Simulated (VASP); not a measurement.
Write the native input for VASP 6.6.1 that does the following.

- Task: single point
- Functional: PBE
- Potentials or basis: VASP PAW PBE potentials, release 64 (N)
- Cutoff: 520 eV
- k mesh: 1 × 1 × 1
- Occupations: fermi-dirac, width 0.05 eV
- Spin: collinear spin, ferromagnetic start
- Starting moments: [3.0] μB
- Dipole correction: no
- Further INCAR settings: ALGO = Normal; EDIFF = 1e-06; NBANDS = 12

The structure of N lies in POSCAR:

```
N
1.0
    9.0000000000      0.0000000000      0.0000000000
    0.0000000000      9.3500000000      0.0000000000
    0.0000000000      0.0000000000      9.7000000000
N
1
Direct
    0.5000000000      0.5000000000      0.5000000000
```

These files were run (other wordings do the same):

INCAR

```
SYSTEM = N
  PREC = Accurate
  ENCUT = 520
  EDIFF = 1E-6
  ISMEAR = -1
  SIGMA = 0.05
  LREAL = .FALSE.
  LASPH = .TRUE.
  NELM = 200
  ALGO = Normal
  ISIF = 2
  LWAVE = .FALSE.
  LCHARG = .TRUE.
  ISPIN = 2
  MAGMOM = 3
  LORBIT = 11
  GGA = PE
  LELF = .TRUE.
  LVHAR = .TRUE.
  NBANDS = 12
  GGA_COMPAT = .FALSE.
```

KPOINTS

```
Automatic mesh
0
G
  1 1 1
  0 0 0
```

Potentials or basis: VASP PAW PBE potentials, release 64 (N).

Command:

```sh
$ cat potpaw_PBE.64/N/POTCAR > POTCAR
$ mpirun -np 1 vasp_gam > vasp.out
```

It gave:

The gap between the frontier levels is 4.17 eV, the net moment is 3.00 μB per cell and the site moments are N +1.95 μB. The valence electrons inside the program's atomic spheres are N 3.27.

Wall time 58 s on 1 thread of Intel(R) Xeon(R) 6975P-C (Granite Rapids), on a shared host, peak memory 0.9 GiB.
